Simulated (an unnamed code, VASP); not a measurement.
**TaBe: VASP beside the unnamed code**

```xyz
2
Lattice="2.9206 0.0000 0.0000 0.0000 2.9206 0.0000 0.0000 0.0000 2.9206" Properties=species:S:1:pos:R:3 pbc="T T T"
Ta    0.0000    0.0000    0.0000
Be    1.4603    1.4603    1.4603
```

Alike in both runs: task relaxation of cell and atoms; functional PBE; k mesh 6 × 6 × 6; occupations gaussian, width 0.1 eV; no spin polarisation.

```csv
,VASP,unnamed code
version,VASP 6.6.1,unnamed code
potentials or method,"VASP PAW PBE potentials, release 64 (Ta_pv, Be)","scalar-relativistic, plane waves, PAW"
plane-wave cutoff (eV),600,420
valence electrons in the cell,13,15
```

The unnamed code gave:

| Property | Result |
| --- | --- |
| gap on the k mesh at the Fermi level, each at its own relaxed structure (eV) | none |
| relaxed volume (Å³/atom) | 13.45 |
| relaxed length of the cell vector where the two differ most in proportion (Å) | 2.996 |

Q: What did VASP give for the same quantities?

A: gap on the k mesh at the Fermi level, each at its own relaxed structure (eV): none; relaxed volume (Å³/atom): 13.49; relaxed length of the cell vector where the two differ most in proportion (Å): 2.999.

A gap of «none» marks a metal or a gap that the smearing closes. VASP's potentials hold 13 valence electrons a cell and the unnamed code's 15, so a difference there can come from the potentials and not from the codes.

Spin-orbit coupling is off throughout.

Run times:

- unnamed code: 2.8 s of wall time on 1 thread of an Arm Neoverse V2, started by `dft run input.yaml --threads 1 --pin off --max-ram 2560MiB --backend cpu --events-out ev --progress --plain --runs-dir out`.

Each time is that of a single run on a host shared with other jobs, which can slow it. The unnamed code's time covers its whole relaxation, of 5 steps. The unnamed code was a development build.
